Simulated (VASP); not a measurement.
# Sb (P6_3/mmc) in VASP: further runs

The runs below take Sb through relaxation of shape and atoms at fixed volume, single point, with LDA.

Program: VASP 6.6.1. These are calculated values, not measurements. Logs are shortened: lines on timing, memory, paths and dates and some standing lists are left out, and cuts for length are marked.

## Step 1: The cell of the first run

It takes space group P6_3/mmc (No. 194, hexagonal). The conventional cell has a = 2.906 Å, b = 2.906 Å, c = 4.775 Å, α = 90.00°, β = 90.00°, γ = 120.00°. Within 3.8 Å of Sb (site symmetry -6m2) lie 12 Sb at 2.91 to 2.92 Å.

This isn't the form of Sb at room conditions, which is rhombohedral.

## Step 2: Relaxation of shape and atoms at fixed volume, LDA

INCAR

```
SYSTEM = Sb
PREC     = Accurate       ! precision mode
ENCUT    = 500            ! plane-wave cutoff, eV
EDIFF    = 1E-7           ! SCF threshold, eV
ISMEAR   = -1             ! smearing method
SIGMA    = 0.05           ! smearing width, eV
LREAL    = .False.        ! projectors in reciprocal space
LASPH    = .True.         ! aspherical terms in the spheres
NELM     = 120            ! most SCF steps
ALGO     = Normal         ! electronic algorithm
ISIF     = 4              ! what is computed and relaxed
LWAVE    = .False.        ! write WAVECAR
LCHARG   = .False.        ! write CHGCAR
IBRION   = 2              ! ionic algorithm
NSW      = 50             ! ionic steps
EDIFFG   = -0.005         ! ionic threshold
GGA_COMPAT= .False.      
NELMIN   = 4
```

KPOINTS

```
Automatic mesh
0
Gamma
  14 14 8
  0 0 0
```

POSCAR

```
Sb
1.0
    2.9059435184      0.0000000000      0.0000000000
   -1.4529717592      2.5166209089      0.0000000000
    0.0000000000      0.0000000000      4.7748010108
Sb
2
Direct
    0.3333333333      0.6666666667      0.2500000000
    0.6666666667      0.3333333333      0.7500000000
```

Potentials or basis: VASP PAW LDA potentials, release 64 (Sb).

Launch:

```bash
> cat potpaw_LDA.64/Sb/POTCAR > POTCAR
> mpirun -np 1 vasp_std > vasp.out
```

OUTCAR:

```text
SYSTEM = Sb
   PREC = Accurate
   ENCUT = 500
   EDIFF = 1E-7
   ISMEAR = -1
   LREAL = .False.
   LASPH = .True.
   NELM = 120
   ISIF = 4
   IBRION = 2
   NSW = 50
   EDIFFG = -0.005
   NELMIN = 4

 ion  position               nearest neighbor table
   1  0.333  0.667  0.250-   2 2.92   2 2.92   2 2.92   2 2.92   2 2.92   2 2.92
   2  0.667  0.333  0.750-   1 2.92   1 2.92   1 2.92   1 2.92   1 2.92   1 2.92

  LATTYP: Found a hexagonal cell.
 ALAT       =     2.9059435184
 C/A-ratio  =     1.6431155597

  Lattice vectors:

 A1 = (   2.9059435184,   0.0000000000,   0.0000000000)
 A2 = (  -1.4529717592,   2.5166209089,   0.0000000000)
 A3 = (   0.0000000000,   0.0000000000,   4.7748010108)

Analysis of symmetry for initial positions (statically):
=====================================================================
 Subroutine PRICEL returns:
 Original cell was already a primitive cell.

 Routine SETGRP: Setting up the symmetry group for a
 hexagonal supercell.

 Subroutine GETGRP returns: Found 24 space group operations
 (whereof 12 operations were pure point group operations)
 out of a pool of 24 trial point group operations.

The static configuration has the point symmetry D_3d.
 The point group associated with its full space group is D_6h.

Analysis of symmetry for dynamics (positions and initial velocities):
=====================================================================
 Subroutine PRICEL returns:
 Original cell was already a primitive cell.

 Routine SETGRP: Setting up the symmetry group for a
 hexagonal supercell.

 Subroutine GETGRP returns: Found 24 space group operations
 (whereof 12 operations were pure point group operations)
 out of a pool of 24 trial point group operations.

The dynamic configuration has the point symmetry D_3d.
 The point group associated with its full space group is D_6h.

 Subroutine INISYM returns: Found 24 space group operations
 (whereof 12 operations are pure point group operations),
 and found     1 'primitive' translations

----------------------------------------------------------------------------------------

                                     Primitive cell

  volume of cell :      34.9189

  direct lattice vectors                    reciprocal lattice vectors
     2.905943518  0.000000000  0.000000000     0.344122311  0.198679109  0.000000000
    -1.452971759  2.516620909  0.000000000     0.000000000  0.397358218  0.000000000
     0.000000000  0.000000000  4.774801011     0.000000000  0.000000000  0.209432811

  length of vectors
     2.905943518  2.905943518  4.774801011     0.397358218  0.397358218  0.209432811

  position of ions in fractional coordinates (direct lattice)
     0.333333333  0.666666667  0.250000000
     0.666666667  0.333333333  0.750000000

  ion indices of the primitive-cell ions
   primitive index   ion index
                 1           1
                 2           2

----------------------------------------------------------------------------------------

 KPOINTS: Automatic mesh

Automatic generation of k-mesh.
 Grid dimensions read from file:
 generate k-points for:   14   14    8

 Generating k-lattice:

  Cartesian coordinates                     Fractional coordinates (reciprocal lattice)
     0.024580165  0.014191365  0.000000000     0.071428571  0.000000000  0.000000000
     0.000000000  0.028382730  0.000000000     0.000000000  0.071428571  0.000000000
     0.000000000  0.000000000  0.026179101     0.000000000  0.000000000  0.125000000

  Length of vectors
     0.028382730  0.028382730  0.026179101

  Shift w.r.t. Gamma in fractional coordinates (k-lattice)
     0.000000000  0.000000000  0.000000000

 Subroutine IBZKPT returns following result:
 ===========================================

 Found    120 irreducible k-points:

 Following reciprocal coordinates:
            Coordinates               Weight
  0.000000  0.000000  0.000000      1.000000
  0.071429  0.000000  0.000000      6.000000
  0.142857 -0.000000  0.000000      6.000000
  0.214286  0.000000  0.000000      6.000000
  0.285714  0.000000  0.000000      6.000000
  0.357143  0.000000  0.000000      6.000000
[... 16 lines left out ...]
  0.285714  0.285714  0.000000      6.000000
  0.357143  0.285714  0.000000      6.000000
 [... further k-points ...]
   k-points           NKPTS =    120   k-points in BZ     NKDIM =    120   number of bands    NBANDS=      9
   number of dos      NEDOS =    301   number of ions     NIONS =      2
   total plane-waves  NPLWV =  20736
   dimension x,y,z NGX =    24 NGY =   24 NGZ =   36
   dimension x,y,z NGXF=    48 NGYF=   48 NGZF=   72
   ions per type =               2
   NGX,Y,Z   is equivalent  to a cutoff of  13.73, 13.73, 12.53 a.u.
   NGXF,Y,Z  is equivalent  to a cutoff of  27.46, 27.46, 25.07 a.u.
 SYSTEM =  Sb
   PREC   = accura    normal or accurate (medium, high low for compatibility)
   ISTART =      0    job   : 0-new  1-cont  2-samecut
   ICHARG =      2    charge: 1-file 2-atom 10-const
   ISPIN  =      1    spin polarized calculation?
   LNONCOLLINEAR =      F non collinear calculations
   LSORBIT =      F    spin-orbit coupling
   LASPH  =      T    aspherical Exc in radial PAW
   ENCUT  =  500.0 eV  36.75 Ry    6.06 a.u.   5.30  5.30  8.71*2*pi/ulx,y,z
   NELM   =    120;   NELMIN=  4; NELMDL= -5     # of ELM steps
   EDIFF  = 0.1E-06   stopping-criterion for ELM
   LREAL  =      F    real-space projection
   EDIFFG = -.5E-02   stopping-criterion for IOM
   NSW    =     50    number of steps for IOM
   IBRION =      2    ionic relax: 0-MD 1-quasi-New 2-CG
   NFREE  =      1    steps in history (QN), initial steepest desc. (CG)
   ISIF   =      4    stress and relaxation
   ISYM   =      2    0-nonsym 1-usesym 2-fastsym
   POTIM  = 0.5000    time-step for ionic-motion
   TEBEG  =    0.0;   TEEND  =   0.0 temperature during run
   PSTRESS=    0.0 pullay stress
   NELECT =      10.0000    total number of electrons
   NUPDOWN=      -1.0000    fix difference up-down
   EMIN   =  10.00;   EMAX   =-10.00  energy-range for DOS
   EFERMI =   0.00;   METHOD = LEGACY
   ISMEAR =    -1;   SIGMA  =   0.05  broadening in eV -4-tet -1-fermi 0-gaus
   EFERMI_NEDOS =   21; number of points for ismear=-14 and -15
   IALGO  =     38    algorithm
   IMIX   =      4    mixing-type and parameters
     AMIX     =   0.40;   BMIX     =  1.00
     AMIX_MAG =   1.60;   BMIX_MAG =  1.00
  volume/ion in A,a.u.               =      17.46       117.82
  Fermi-wavevector in a.u.,A,eV,Ry     =   1.079083  2.039171 15.842890  1.164420
  Thomas-Fermi vector in A             =   2.215038
   LORBIT       =      0    0 simple, 1 ext, 2 COOP (PROOUT), +10 PAW based schemes
   GGA     = CA    functional components
   LHFCALC =     F    Hartree Fock is set to
   AEXX    =    0.0000 exact exchange contribution
   IVDW    =     0    specifies the selected vdW correction
   LEPSILON=     F    determine dielectric tensor
   LRPA    =     F    only Hartree local field effects (RPA)
 conjugate gradient relaxation of ions
 non-spin polarized calculation
  energy-cutoff  :      500.00
  volume of cell :       34.92
 maximum number of plane-waves:       903
 NGX is ok and might be reduce to    24

--------------------------------------- Ionic step        1  -------------------------------------------

 number of electron      10.0000000 magnetization

 Free energy of the ion-electron system (eV)
  ---------------------------------------------------
  ext. energy  EPLUGINS =         0.00000000
  ---------------------------------------------------
  free energy    TOTEN  =        -6.70310259 eV

  energy without entropy =       -6.69418838  energy(sigma->0) =       -6.69864548

------------------------ aborting loop because EDIFF is reached ----------------------------------------

  FORCE on cell =-STRESS in cart. coord.  units (eV):
  Direction    XX          YY          ZZ          XY          YZ          ZX
  --------------------------------------------------------------------------------------
  -------------------------------------------------------------------------------------
  Total       14.9750163     14.9750163     14.6001865     -0.0000000     -0.0000000      0.0000000
  in kB      687.0963466    687.0963466    669.8980885     -0.0000000     -0.0000000      0.0000000
  external PRESSURE =     681.3635939 kB  Pullay stress =       0.0000000 kB

 VOLUME and BASIS-vectors are now :
 -----------------------------------------------------------------------------
  energy-cutoff  :      500.00
  volume of cell :       34.92
      direct lattice vectors                 reciprocal lattice vectors
     2.905943518  0.000000000  0.000000000     0.344122311  0.198679109  0.000000000
    -1.452971759  2.516620909  0.000000000     0.000000000  0.397358218  0.000000000
     0.000000000  0.000000000  4.774801011     0.000000000  0.000000000  0.209432811
[... 37 lines left out ...]
 POSITION                                       TOTAL-FORCE (eV/Angst)
 -----------------------------------------------------------------------------------
     -0.00000      1.68282      1.18652        -0.000000      0.000000      0.000000
      1.45736      0.84141      3.55955         0.000000     -0.000000      0.000000
 -----------------------------------------------------------------------------------
    total drift:                               -0.000000      0.000000      0.000000

  FREE ENERGIE OF THE ION-ELECTRON SYSTEM (eV)
  ---------------------------------------------------
  free  energy   TOTEN  =        -6.7034977574 eV

  energy  without entropy=       -6.6922682347  energy(sigma->0) =       -6.69788300

--------------------------------------- Ionic step        3  -------------------------------------------

 number of electron      10.0000000 magnetization

 Free energy of the ion-electron system (eV)
  ---------------------------------------------------
  ext. energy  EPLUGINS =         0.00000000
  ---------------------------------------------------
  free energy    TOTEN  =        -6.70370815 eV

  energy without entropy =       -6.69374157  energy(sigma->0) =       -6.69872486

 E-fermi :  15.4669     XC(G=0): -12.3345

 val. band max:       15.3935480852   @ k =   0.4286   0.0000   0.0000
 cond. band min:      15.4697456621   @ k =   0.2857   0.0000   0.2500
 fundamental gap:      0.0761975769
 Fermi energy:        15.4669253256

 k-point     1 :       0.0000    0.0000    0.0000
  band No.  band energies     occupation
      1      -1.8268      2.00000
      2       4.8377      2.00000
      3       6.2760      2.00000
      4      21.2790      0.00000
      5      21.2790      0.00000
      6      23.6136      0.00000
      7      23.6136      0.00000
      8      24.4469      0.00000
      9      24.4759      0.00000

 k-point     2 :       0.0714    0.0000    0.0000
  band No.  band energies     occupation
      1      -1.6961      2.00000
      2       4.9568      2.00000
      3       6.4182      2.00000
      4      19.6795      0.00000
      5      20.5313      0.00000
      6      22.7525      0.00000
      7      24.2838      0.00000
      8      24.4475      0.00000
      9      25.2438      0.00000
[... 253 lines left out ...]
 k-point    24 :       0.3571    0.2857    0.0000
  band No.  band energies     occupation
      1       5.6472      2.00000
      2       6.4156      2.00000
      3       8.6902      2.00000
      4      12.7305      2.00000
      5      12.8309      2.00000
      6      13.3623      2.00000
      7      14.4449      2.00000
      8      14.5872      2.00000
      9      18.2238      0.00000

 [... further k-points ...]

------------------------ aborting loop because EDIFF is reached ----------------------------------------

  FORCE on cell =-STRESS in cart. coord.  units (eV):
  Direction    XX          YY          ZZ          XY          YZ          ZX
  --------------------------------------------------------------------------------------
  -------------------------------------------------------------------------------------
  Total       14.8424434     14.8424434     14.8459961     -0.0000000      0.0000000      0.0000000
  in kB      681.0135250    681.0135250    681.1765350     -0.0000000      0.0000000      0.0000000
  external PRESSURE =     681.0678617 kB  Pullay stress =       0.0000000 kB

 VOLUME and BASIS-vectors are now :
 -----------------------------------------------------------------------------
  energy-cutoff  :      500.00
  volume of cell :       34.92
      direct lattice vectors                 reciprocal lattice vectors
     2.911015085 -0.000000000  0.000000000     0.343522782  0.198332971  0.000000000
    -1.455507543  2.521013015  0.000000000     0.000000000  0.396665941  0.000000000
     0.000000000 -0.000000000  4.758178199    -0.000000000 -0.000000000  0.210164470

 POSITION                                       TOTAL-FORCE (eV/Angst)
 -----------------------------------------------------------------------------------
     -0.00000      1.68068      1.18954        -0.000000     -0.000000      0.000000
      1.45551      0.84034      3.56863         0.000000      0.000000     -0.000000
 -----------------------------------------------------------------------------------
    total drift:                               -0.000000      0.000000      0.000000

  FREE ENERGIE OF THE ION-ELECTRON SYSTEM (eV)
  ---------------------------------------------------
  free  energy   TOTEN  =        -6.7037081541 eV

  energy  without entropy=       -6.6937415701  energy(sigma->0) =       -6.69872486

 reached required accuracy - stopping structural energy minimisation
```

It took 41 s on 1 thread of Intel Xeon 8481C, shared host; peak memory 0.16 GiB.

Results:

- Free energy: -6.7037 eV
- Energy gained by relaxing: 0.3 meV/atom
- Ionic steps: 3
- Pressure after relaxing: 68.1 GPa
- Band gap on the k mesh: zero (bands 5 and 6 overlap by 12.09 eV)

The path:
| step | energy change (eV) | largest force (eV/Å) | pressure (GPa) | volume (Å³) |
| --- | --- | --- | --- | --- |
| 1 | 0.0000 | 0.0000 | 68.14 | 34.92 |
| 2 | -0.0004 | 0.0000 | 68.07 | 34.92 |
| 3 | -0.0006 | 0.0000 | 68.11 | 34.92 |

Final structure:
```yaml
crystal:
  lattice:
    - [2.91102, 0.00000, 0.00000]
    - [-1.45551, 2.52101, 0.00000]
    - [0.00000, 0.00000, 4.75818]
  atoms:
    - { symbol: Sb, position: [0.33333, 0.66667, 0.25000] }
    - { symbol: Sb, position: [0.66667, 0.33333, 0.75000] }
```

Levels at points of the mesh, in eV from the Fermi level:
```
           k point  band 3  band 4  band 5  band 6  band 7  band 8
(0.00, 0.00, 0.00)   -9.19    5.81    5.81    8.15    8.15    8.98
(0.50, 0.00, 0.00)   -4.48   -4.32   -3.79   -1.04    0.29    4.74
(0.00, 0.00, 0.50)   -0.81   -0.81    7.21    7.21    7.21    7.21
(0.50, 0.00, 0.50)   -8.29   -8.29    2.30    2.30    3.20    3.20
```

Caveat: spin-orbit coupling is left out, which moves the levels of the heavy elements.

## Step 3: Single point, LDA

This run uses another cell than the first one, of 22.59 Å³/atom.

INCAR

```
  PREC = Accurate
  ENCUT = 500
  EDIFF = 1E-6
  ISMEAR = -1
  SIGMA = 0.05
  LREAL = F
  LASPH = T
  NELM = 120
  ALGO = Normal
  ISIF = 2
  LWAVE = F
  LCHARG = F
  GGA = CA
  NBANDS = 12
  GGA_COMPAT = F
```

KPOINTS

```
regular mesh
0
Gamma
  14 14 8
```

POSCAR

```
Sb
1.0
    3.1667352424      0.0000000000      0.0000000000
   -1.5833676212      2.7424731669      0.0000000000
    0.0000000000      0.0000000000      5.2033119504
Sb
2
Direct
    0.3333333333      0.6666666667      0.2500000000
    0.6666666667      0.3333333333      0.7500000000
```

Potentials or basis: VASP PAW LDA potentials, release 64 (Sb).

Launch:

```bash
> cat potpaw_LDA.64/Sb/POTCAR > POTCAR
> mpirun -np 1 vasp_std > vasp.out
```

Wall time 23 s (1 thread of Intel Xeon (Emerald Rapids), shared host); peak memory 0.18 GiB.

It converged, with:

- Free energy: -8.9330 eV
- Pressure: 12.6 GPa
- Band gap on the k mesh: zero (bands 5 and 6 overlap by 9.11 eV)

Levels at points of the mesh, in eV from the Fermi level:
```tsv
k point	band 2	band 3	band 4	band 5	band 6	band 7	band 8	band 9
(0.00, 0.00, 0.00)	-9.78	-7.05	4.42	4.42	6.37	6.37	6.58	8.53
(0.50, 0.00, 0.00)	-8.65	-4.67	-3.63	-2.82	-0.45	0.40	4.42	4.53
(0.00, 0.00, 0.50)	-13.06	-0.92	-0.92	5.43	5.43	5.43	5.43	9.29
(0.50, 0.00, 0.50)	-8.85	-6.43	-6.43	1.88	1.88	2.20	2.20	5.92
```

Caveat: the cell stands under pressure; spin-orbit coupling is left out, which moves the levels of the heavy elements.

(Continued in part 2 of 2.)

The gap in the log of VASP goes by the Fermi energy; the results here count the filled bands.